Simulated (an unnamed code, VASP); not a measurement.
# GaBiSe3: VASP beside the unnamed code

```xyz
5
Lattice="1.9793 1.1428 10.3010 -1.9793 1.1428 10.3010 0.0000 -2.2855 10.3010" Properties=species:S:1:pos:R:3 pbc="T T T"
Ga    0.0000    0.0000    5.6842
Bi    0.0000    0.0000   12.2294
Se    0.0000    0.0000   17.1812
Se    0.0000    0.0000   24.5937
Se    0.0000    0.0000    0.2570
```

Alike in both runs: functional PBE; k mesh 12 × 12 × 12; occupations gaussian, width 0.02 eV; no spin polarisation.

The unnamed code relaxed the structure, and its values are those at the end. VASP's run is a single point on that final structure, the one shown.

```csv
,VASP,unnamed code
version,VASP 6.6.1,unnamed code
potentials or method,"VASP PAW PBE potentials, release 64 (Ga_d, Bi_d, Se)","scalar-relativistic, plane waves, PAW"
plane-wave cutoff (eV),520,420
valence electrons in the cell,46,76
```

The unnamed code gave:

- gap on the k mesh at the Fermi level (eV): 0.55
- least direct gap on the mesh (eV): 0.76
- pressure (GPa): 0.0
- rms of the force components (eV/Å): 0.002

Problem. What did VASP give for the same quantities?

Solution. gap on the k mesh at the Fermi level (eV): 0.55; least direct gap on the mesh (eV): 0.76; pressure (GPa): 0.1; rms of the force components (eV/Å): 0.005.

VASP's potentials hold 46 valence electrons a cell and the unnamed code's 76, so a difference there can come from the potentials and not from the codes.

Neither program's run includes spin-orbit coupling.

How long it took:

- unnamed code: 16 min of wall time on 1 thread of an Intel Xeon at 2.7 GHz, started by `dft run input.yaml --threads 1 --pin off --max-ram 2560MiB --backend cpu --events-out ev --progress --plain --runs-dir out`.

Each time is that of a single run on a host shared with other jobs, which can slow it. The unnamed code's time covers its whole relaxation, of 7 steps. The unnamed code was a development build. These times show the scale of the cost.
